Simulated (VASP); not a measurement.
# CoSn3 (Pm-3m) in VASP: notebook

The runs below take CoSn3 through single point, with PBEsol.

Program: VASP 6.6.1. These are calculated values, not measurements. Logs are shortened: lines on timing, memory, paths and dates and some standing lists are left out, and cuts for length are marked.

### Step 1. The cell of the first run

Symmetry: Pm-3m, No. 221, cubic system. The conventional cell has a = 4.082 Å, b = 4.082 Å, c = 4.082 Å, α = 90.00°, β = 90.00°, γ = 90.00°. Within 3.8 Å of Sn (site symmetry 4/mmm) lie 8 Sn at 2.89 Å and 4 Co at 2.89 Å. Co (site symmetry m-3m) has 12 Sn at 2.89 Å within 3.8 Å.

### Step 2. Single point, PBEsol

Input file INCAR:

```
SYSTEM = CoSn3
ALGO = Fast ; EDIFF = 1E-6
ENCUT = 520 ; GGA = PS
ISIF = 2 ; ISMEAR = 0
LASPH = .TRUE. ; LCHARG = .FALSE.
LREAL = .FALSE. ; LWAVE = .FALSE.
NBANDS = 34 ; NELM = 60
PREC = Accurate ; SIGMA = 0.1
```

Input file KPOINTS:

```
k-points
0
G
  10 10 10
  0 0 0
```

Input file POSCAR:

```
CoSn3
1.0
    4.0824299244      0.0000000000      0.0000000000
    0.0000000000      4.0824299244      0.0000000000
    0.0000000000      0.0000000000      4.0824299244
Sn Co
3 1
Direct
    0.0000000000      0.5000000000      0.5000000000
    0.5000000000      0.0000000000      0.5000000000
    0.5000000000      0.5000000000      0.0000000000
    0.0000000000      0.0000000000      0.0000000000
```

Potentials or basis: VASP PAW PBE potentials, release 64 (Sn_d, Co).

The run is started by

```bash
$ cat potpaw_PBE.64/Sn_d/POTCAR potpaw_PBE.64/Co/POTCAR > POTCAR
$ mpirun -np 1 vasp_std > vasp.out
```

OUTCAR:

```text
SYSTEM = CoSn3
   EDIFF = 1E-6
   ENCUT = 520
   GGA = PS
   ISIF = 2
   ISMEAR = 0
   LASPH = .TRUE.
   LREAL = .FALSE.
   NELM = 60
   PREC = Accurate

 ion  position               nearest neighbor table
   1  0.000  0.500  0.500-   2 2.89   3 2.89   4 2.89   3 2.89   4 2.89   2 2.89   4 2.89   4 2.89
                             2 2.89   3 2.89   3 2.89   2 2.89
   2  0.500  0.000  0.500-   1 2.89   3 2.89   4 2.89   3 2.89   4 2.89   1 2.89   3 2.89   3 2.89
                             1 2.89   4 2.89   4 2.89   1 2.89
   3  0.500  0.500  0.000-   1 2.89   2 2.89   4 2.89   1 2.89   2 2.89   2 2.89   4 2.89   2 2.89
                             1 2.89   4 2.89   1 2.89   4 2.89
   4  0.000  0.000  0.000-   1 2.89   2 2.89   3 2.89   1 2.89   2 2.89   1 2.89   3 2.89   1 2.89
                             2 2.89   3 2.89   2 2.89   3 2.89

  LATTYP: Found a simple cubic cell.
 ALAT       =     4.0824299244

  Lattice vectors:

 A1 = (   4.0824299244,   0.0000000000,   0.0000000000)
 A2 = (   0.0000000000,   4.0824299244,   0.0000000000)
 A3 = (   0.0000000000,   0.0000000000,   4.0824299244)

Analysis of symmetry for initial positions (statically):
=====================================================================
 Subroutine PRICEL returns:
 Original cell was already a primitive cell.

 Routine SETGRP: Setting up the symmetry group for a
 simple cubic supercell.

 Subroutine GETGRP returns: Found 48 space group operations
 (whereof 48 operations were pure point group operations)
 out of a pool of 48 trial point group operations.

The static configuration has the point symmetry O_h .

Analysis of symmetry for dynamics (positions and initial velocities):
=====================================================================
 Subroutine PRICEL returns:
 Original cell was already a primitive cell.

 Routine SETGRP: Setting up the symmetry group for a
 simple cubic supercell.

 Subroutine GETGRP returns: Found 48 space group operations
 (whereof 48 operations were pure point group operations)
 out of a pool of 48 trial point group operations.

The dynamic configuration has the point symmetry O_h .

 Subroutine INISYM returns: Found 48 space group operations
 (whereof 48 operations are pure point group operations),
 and found     1 'primitive' translations

----------------------------------------------------------------------------------------

                                     Primitive cell

  volume of cell :      68.0387

  direct lattice vectors                    reciprocal lattice vectors
     4.082429924  0.000000000  0.000000000     0.244952153  0.000000000  0.000000000
     0.000000000  4.082429924  0.000000000     0.000000000  0.244952153  0.000000000
     0.000000000  0.000000000  4.082429924     0.000000000  0.000000000  0.244952153

  length of vectors
     4.082429924  4.082429924  4.082429924     0.244952153  0.244952153  0.244952153

  position of ions in fractional coordinates (direct lattice)
     0.000000000  0.500000000  0.500000000
     0.500000000  0.000000000  0.500000000
     0.500000000  0.500000000  0.000000000
     0.000000000  0.000000000  0.000000000

  ion indices of the primitive-cell ions
   primitive index   ion index
                 1           1
                 2           2
                 3           3
                 4           4

----------------------------------------------------------------------------------------

 KPOINTS: k-points

Automatic generation of k-mesh.
 Grid dimensions read from file:
 generate k-points for:   10   10   10

 Generating k-lattice:

  Cartesian coordinates                     Fractional coordinates (reciprocal lattice)
     0.024495215  0.000000000  0.000000000     0.100000000  0.000000000  0.000000000
     0.000000000  0.024495215  0.000000000     0.000000000  0.100000000  0.000000000
     0.000000000  0.000000000  0.024495215     0.000000000  0.000000000  0.100000000

  Length of vectors
     0.024495215  0.024495215  0.024495215

  Shift w.r.t. Gamma in fractional coordinates (k-lattice)
[... 53 lines left out ...]
      6      -9.3404      2.00000
[... 26 lines left out ...]
     33      17.8047      0.00000
     34      21.5480      0.00000

 k-point     2 :       0.1000    0.0000    0.0000
  band No.  band energies     occupation
      1      -9.6798      2.00000
      2      -9.6785      2.00000
      3      -9.6637      2.00000
      4      -9.6637      2.00000
      5      -9.3376      2.00000
      6      -9.3276      2.00000
[... 26 lines left out ...]
     33      17.5955      0.00000
     34      21.5627      0.00000

 k-point     3 :       0.2000    0.0000    0.0000
  band No.  band energies     occupation
      1      -9.6715      2.00000
      2      -9.6348      2.00000
      3      -9.6073      2.00000
      4      -9.6073      2.00000
      5      -9.3301      2.00000
      6      -9.2912      2.00000
[... 26 lines left out ...]
     33      17.6990      0.00000
     34      21.6151      0.00000

 k-point     4 :       0.3000    0.0000    0.0000
  band No.  band energies     occupation
      1      -9.6610      2.00000
      2      -9.5717      2.00000
      3      -9.5179      2.00000
      4      -9.5179      2.00000
      5      -9.3198      2.00000
      6      -9.2378      2.00000
[... 26 lines left out ...]
     33      18.2504      0.00000
     34      21.6960      0.00000

 k-point     5 :       0.4000    0.0000    0.0000
  band No.  band energies     occupation
      1      -9.6521      2.00000
      2      -9.5070      2.00000
      3      -9.4032      2.00000
      4      -9.4032      2.00000
      5      -9.3079      2.00000
      6      -9.1806      2.00000
[... 621 lines left out ...]
 k-point    22 :       0.1000    0.1000    0.1000
  band No.  band energies     occupation
      1      -9.6688      2.00000
      2      -9.6376      2.00000
      3      -9.6376      2.00000
      4      -9.6345      2.00000
      5      -9.3166      2.00000
      6      -9.3166      2.00000
[... 26 lines left out ...]
     33      17.9145      0.00000
     34      21.9779      0.00000

 k-point    23 :       0.2000    0.1000    0.1000
  band No.  band energies     occupation
      1      -9.6501      2.00000
      2      -9.6143      2.00000
      3      -9.5882      2.00000
      4      -9.5749      2.00000
      5      -9.3096      2.00000
      6      -9.2790      2.00000
[... 26 lines left out ...]
     33      18.0875      0.00000
     34      22.0237      0.00000

 k-point    24 :       0.3000    0.1000    0.1000
  band No.  band energies     occupation
      1      -9.6330      2.00000
      2      -9.5624      2.00000
      3      -9.5094      2.00000
      4      -9.4911      2.00000
      5      -9.3015      2.00000
      6      -9.2252      2.00000
[... 26 lines left out ...]
     33      18.5330      0.00000
     34      20.7794      0.00000

 [... further k-points ...]

------------------------ aborting loop because EDIFF is reached ----------------------------------------

  FORCE on cell =-STRESS in cart. coord.  units (eV):
  Direction    XX          YY          ZZ          XY          YZ          ZX
  --------------------------------------------------------------------------------------
  -------------------------------------------------------------------------------------
  Total       11.1378450     11.1378450     11.1378450      0.0000000     -0.0000000      0.0000000
  in kB      262.2741778    262.2741778    262.2741778      0.0000000     -0.0000000      0.0000000
  external PRESSURE =     262.2741778 kB  Pullay stress =       0.0000000 kB

 VOLUME and BASIS-vectors are now :
 -----------------------------------------------------------------------------
  energy-cutoff  :      520.00
  volume of cell :       68.04
      direct lattice vectors                 reciprocal lattice vectors
     4.082429924  0.000000000  0.000000000     0.244952153  0.000000000  0.000000000
     0.000000000  4.082429924  0.000000000     0.000000000  0.244952153  0.000000000
     0.000000000  0.000000000  4.082429924     0.000000000  0.000000000  0.244952153

 POSITION                                       TOTAL-FORCE (eV/Angst)
 -----------------------------------------------------------------------------------
      0.00000      2.04121      2.04121         0.000000      0.000000      0.000000
      2.04121      0.00000      2.04121         0.000000      0.000000      0.000000
      2.04121      2.04121      0.00000         0.000000      0.000000      0.000000
      0.00000      0.00000      0.00000         0.000000      0.000000      0.000000
 -----------------------------------------------------------------------------------
    total drift:                                0.000000      0.000000     -0.000000

  FREE ENERGIE OF THE ION-ELECTRON SYSTEM (eV)
  ---------------------------------------------------
  free  energy   TOTEN  =       -17.6856434634 eV

  energy  without entropy=      -17.6740376288  energy(sigma->0) =      -17.67984055
```

Run time: 70 s. Hardware: 1 thread of AMD EPYC 9R45 (Zen 5), shared host; peak memory 0.21 GiB.

What came out:

```
Free energy            : -17.6856 eV
Pressure               : 26.2 GPa
Band gap on the k mesh : zero (an odd number of electrons rules out a gap without spin polarisation)
```

Caveat: the cell stands under pressure; the PAW data sets were made with another functional, which shifts forces and pressure a little; spin-orbit coupling is left out, which moves the levels of the heavy elements; the run has no spin polarisation. Spin polarisation is off, so any magnetic state and its effect on volume and gap are missing.

### Step 3. Single point, PBEsol

This run uses another cell than the first one, of 18.29 Å³/atom.

Input file INCAR:

```
SYSTEM = CoSn3
PREC     = Accurate       ! precision mode
ENCUT    = 520            ! plane-wave cutoff, eV
EDIFF    = 1E-6           ! SCF threshold, eV
ISMEAR   = 0              ! smearing method
SIGMA    = 0.1            ! smearing width, eV
LREAL    = .FALSE.        ! projectors in reciprocal space
LASPH    = .TRUE.         ! aspherical terms in the spheres
NELM     = 100            ! most SCF steps
ALGO     = Fast           ! electronic algorithm
ISIF     = 2              ! what is computed and relaxed
LWAVE    = .FALSE.        ! write WAVECAR
LCHARG   = .TRUE.         ! write CHGCAR
GGA      = PS             ! functional
LELF     = .TRUE.         ! ELF
LVHAR    = .TRUE.       
NBANDS   = 34             ! bands
```

Input file KPOINTS:

```
regular mesh
0
G
  10 10 10
  0 0 0
```

Input file POSCAR:

```
CoSn3
1.0
    4.1820404277      0.0000000000      0.0000000000
    0.0000000000      4.1820404277      0.0000000000
    0.0000000000      0.0000000000      4.1820404277
Sn Co
3 1
Direct
    0.0000000000      0.5000000000      0.5000000000
    0.5000000000      0.0000000000      0.5000000000
    0.5000000000      0.5000000000      0.0000000000
    0.0000000000      0.0000000000      0.0000000000
```

Potentials or basis: VASP PAW PBE potentials, release 64 (Sn_d, Co).

The run is started by

```bash
$ cat potpaw_PBE.64/Sn_d/POTCAR potpaw_PBE.64/Co/POTCAR > POTCAR
$ mpirun -np 1 vasp_std > vasp.out
```

It took 74 s on 1 thread of AMD EPYC 9R45 (Zen 5), shared host; peak memory 0.22 GiB.

It converged, with:

| Property | Result |
| --- | --- |
| Free energy | -18.3224 eV |
| Pressure | 14.3 GPa |
| Band gap on the k mesh | zero (an odd number of electrons rules out a gap without spin polarisation) |

Levels at points of the mesh, in eV from the Fermi level:
```
           k point  band 22  band 23  band 24  band 25  band 26  band 27  band 28  band 29
(0.00, 0.00, 0.00)    -0.92    -0.92    -0.92     0.02     0.02     0.10     3.51     3.51
(0.50, 0.00, 0.00)    -0.95    -0.92    -0.52    -0.52     0.20     0.20     0.54     0.86
(0.50, 0.50, 0.00)    -1.03    -0.81    -0.76     0.07     0.81     1.60     1.60     2.30
(0.50, 0.50, 0.50)    -5.15    -1.18    -0.67    -0.67    -0.22    -0.22    -0.22     8.62
```

Caveat: the cell stands under pressure; the PAW data sets were made with another functional, which shifts forces and pressure a little; spin-orbit coupling is left out, which moves the levels of the heavy elements; the run has no spin polarisation. Spin polarisation is off, so any magnetic state and its effect on volume and gap are missing.

### Step 4. Single point, PBEsol

This run uses another cell than the first one, of 19.56 Å³/atom.

Input file INCAR:

```
  PREC = Accurate
  ENCUT = 520
  EDIFF = 1E-6
  ISMEAR = 0
  SIGMA = 0.1
  LREAL = F
  LASPH = T
  NELM = 80
  ALGO = Fast
  ISIF = 2
  LWAVE = F
  LCHARG = F
  GGA = PS
  NBANDS = 34
```

Input file KPOINTS:

```
regular mesh
0
Gamma
  10 10 10
```

Input file POSCAR:

```
CoSn3
1.0
    4.2771191833      0.0000000000      0.0000000000
    0.0000000000      4.2771191833      0.0000000000
    0.0000000000      0.0000000000      4.2771191833
Sn Co
3 1
Direct
    0.0000000000      0.5000000000      0.5000000000
    0.5000000000      0.0000000000      0.5000000000
    0.5000000000      0.5000000000      0.0000000000
    0.0000000000      0.0000000000      0.0000000000
```

The run is started by

```bash
$ cat potpaw_PBE.64/Sn_d/POTCAR potpaw_PBE.64/Co/POTCAR > POTCAR
$ mpirun -np 1 vasp_std > vasp.out
```

Run time: 76 s. Hardware: 1 thread of AMD EPYC 9R45 (Zen 5), shared host; peak memory 0.23 GiB.

Results (log left out):

```yaml
Free_energy: -18.6383 eV
Pressure: 6.0 GPa
Band_gap_on_the_k_mesh: zero (an odd number of electrons rules out a gap without spin polarisation)
```

Levels at points of the mesh, in eV from the Fermi level:
| k point | band 22 | band 23 | band 24 | band 25 | band 26 | band 27 | band 28 | band 29 |
| --- | --- | --- | --- | --- | --- | --- | --- | --- |
| (0.00, 0.00, 0.00) | -0.80 | -0.80 | -0.80 | -0.05 | -0.05 | 0.14 | 3.37 | 3.37 |
| (0.50, 0.00, 0.00) | -0.83 | -0.79 | -0.41 | -0.41 | 0.23 | 0.23 | 0.63 | 0.66 |
| (0.50, 0.50, 0.00) | -0.91 | -0.69 | -0.64 | 0.12 | 0.62 | 1.47 | 1.47 | 2.18 |
| (0.50, 0.50, 0.50) | -4.75 | -1.09 | -0.56 | -0.56 | -0.19 | -0.19 | -0.19 | 8.14 |

Caveat: the cell stands under pressure; the PAW data sets were made with another functional, which shifts forces and pressure a little; spin-orbit coupling is left out, which moves the levels of the heavy elements; the run has no spin polarisation. Spin polarisation is off, so any magnetic state and its effect on volume and gap are missing.

### Step 5. Single point, PBEsol

This run uses another cell than the first one, of 20.41 Å³/atom.

Input file INCAR:

```
PREC = Accurate
ENCUT = 520
EDIFF = 1E-6
ISMEAR = 0
SIGMA = 0.1
LREAL = False
LASPH = True
NELM = 80
ALGO = Fast
ISIF = 2
LWAVE = False
LCHARG = False
GGA = PS
NBANDS = 34
```

KPOINTS is that of step 4.

Input file POSCAR:

```
CoSn3
1.0
    4.3382291422      0.0000000000      0.0000000000
    0.0000000000      4.3382291422      0.0000000000
    0.0000000000      0.0000000000      4.3382291422
Sn Co
3 1
Direct
    0.0000000000      0.5000000000      0.5000000000
    0.5000000000      0.0000000000      0.5000000000
    0.5000000000      0.5000000000      0.0000000000
    0.0000000000      0.0000000000      0.0000000000
```

The run is started by

```bash
$ cat potpaw_PBE.64/Sn_d/POTCAR potpaw_PBE.64/Co/POTCAR > POTCAR
$ mpirun -np 1 vasp_std > vasp.out
```

Wall time 74 s (1 thread of AMD EPYC 9R45 (Zen 5), shared host); peak memory 0.24 GiB.

Results (log left out):

| Property | Result |
| --- | --- |
| Free energy | -18.7207 eV |
| Pressure | 1.9 GPa |
| Band gap on the k mesh | zero (an odd number of electrons rules out a gap without spin polarisation) |

Levels at points of the mesh, in eV from the Fermi level:
```tsv
k point	band 21	band 22	band 23	band 24	band 25	band 26	band 27	band 28	band 29	band 30
(0.00, 0.00, 0.00)	-3.68	-0.73	-0.73	-0.73	-0.08	-0.08	0.17	3.29	3.29	3.29
(0.50, 0.00, 0.00)	-1.87	-0.76	-0.72	-0.34	-0.34	0.24	0.24	0.55	0.68	2.20
(0.50, 0.50, 0.00)	-1.61	-0.84	-0.62	-0.57	0.15	0.52	1.38	1.38	2.11	2.11
(0.50, 0.50, 0.50)	-4.50	-4.50	-1.04	-0.50	-0.50	-0.18	-0.18	-0.18	7.85	7.85
```

Caveat: the PAW data sets were made with another functional, which shifts forces and pressure a little; spin-orbit coupling is left out, which moves the levels of the heavy elements; the run has no spin polarisation. Spin polarisation is off, so any magnetic state and its effect on volume and gap are missing.

### Step 6. Single point, PBEsol

This run uses another cell than the first one, of 21.26 Å³/atom.

INCAR: that of step 5 with these lines changed.

```diff
@@ -7,3 +7,3 @@
 LASPH = True
-NELM = 80
+NELM = 60
 ALGO = Fast
```

KPOINTS is that of step 5.

Input file POSCAR:

```
CoSn3
1.0
    4.3976643244      0.0000000000      0.0000000000
    0.0000000000      4.3976643244      0.0000000000
    0.0000000000      0.0000000000      4.3976643244
Sn Co
3 1
Direct
    0.0000000000      0.5000000000      0.5000000000
    0.5000000000      0.0000000000      0.5000000000
    0.5000000000      0.5000000000      0.0000000000
    0.0000000000      0.0000000000      0.0000000000
```

Potentials or basis: VASP PAW PBE potentials, release 64 (Sn_d, Co).

The run is started by

```bash
$ cat potpaw_PBE.64/Sn_d/POTCAR potpaw_PBE.64/Co/POTCAR > POTCAR
$ mpirun -np 1 vasp_std > vasp.out
```

It took 1.9 min on 1 thread of AMD EPYC 9R45 (Zen 5), shared host; peak memory 0.27 GiB.

It converged, with:

```yaml
Free_energy: -18.7261 eV
Pressure: -1.3 GPa
Band_gap_on_the_k_mesh: zero (an odd number of electrons rules out a gap without spin polarisation)
```

Levels at points of the mesh, in eV from the Fermi level:
| k point | band 22 | band 23 | band 24 | band 25 | band 26 | band 27 | band 28 | band 29 |
| --- | --- | --- | --- | --- | --- | --- | --- | --- |
| (0.00, 0.00, 0.00) | -0.67 | -0.67 | -0.67 | -0.11 | -0.11 | 0.20 | 3.21 | 3.21 |
| (0.50, 0.00, 0.00) | -0.71 | -0.66 | -0.28 | -0.28 | 0.25 | 0.25 | 0.44 | 0.73 |
| (0.50, 0.50, 0.00) | -0.78 | -0.56 | -0.52 | 0.19 | 0.43 | 1.31 | 1.31 | 2.04 |
| (0.50, 0.50, 0.50) | -4.28 | -0.99 | -0.45 | -0.45 | -0.17 | -0.17 | -0.17 | 7.57 |

Caveat: the PAW data sets were made with another functional, which shifts forces and pressure a little; spin-orbit coupling is left out, which moves the levels of the heavy elements; the run has no spin polarisation. Spin polarisation is off, so any magnetic state and its effect on volume and gap are missing.

### Step 7. Overview

| cell | gap on the mesh (eV) | pressure (GPa) |
| --- | --- | --- |
| a = 4.082 Å, 4 atoms | none | 26.2 |
| a = 4.182 Å, 4 atoms | none | 14.3 |
| a = 4.277 Å, 4 atoms | none | 6.0 |
| a = 4.338 Å, 4 atoms | none | 1.9 |
| a = 4.398 Å, 4 atoms | none | -1.3 |

Alike in all rows: task single point; level PBEsol; potentials or basis VASP PAW PBE potentials, release 64 (Sn_d, Co); no spin polarisation; k mesh 10 × 10 × 10; cutoff (eV) 520; smearing gaussian 0.1 eV.

Caveats: the PAW data sets were made with another functional, which shifts forces and pressure a little; spin-orbit coupling is left out, which moves the levels of the heavy elements; the run has no spin polarisation; the cell stands under pressure (at least some runs).

Total energies depend on the potentials used, so only differences within one code and one set of settings carry meaning.
